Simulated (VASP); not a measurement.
MoS2, 3 atoms in the cell. The cell holds a slab with vacuum, 3 atoms: a = 3.184 Å, b = 3.184 Å, c = 17.335 Å, α = 90.00°, β = 90.00°, γ = 120.00°. 

| Item | Value |
| --- | --- |
| Program | VASP 6.6.1 |
| Task | single point |
| Functional | PBEsol |
| Potentials or basis | VASP PAW PBE potentials, release 64 (Mo_sv, S) |
| Cutoff | 500 eV |
| k mesh | 10 × 10 × 2 |
| Occupations | methfessel-paxton, width 0.05 eV |
| Spin | no spin polarisation |
| Dipole correction | no |
| Further INCAR settings | ALGO = Normal; EDIFF = 1e-06; NBANDS = 20 |

Potentials or basis: VASP PAW PBE potentials, release 64 (Mo_sv, S).

Command:

```sh
$ cat potpaw_PBE.64/Mo_sv/POTCAR potpaw_PBE.64/S/POTCAR > POTCAR
$ mpirun -np 1 vasp_std > vasp.out
```

Hardware: 1 thread of Intel Xeon 8481C, on a shared host.

Task: Estimate the wall time of this run.

Result: Run time: 96 s on 1 thread of Intel Xeon 8481C, on a shared host, peak memory 0.28 GiB. Counts: scf iterations 22, k points 28.
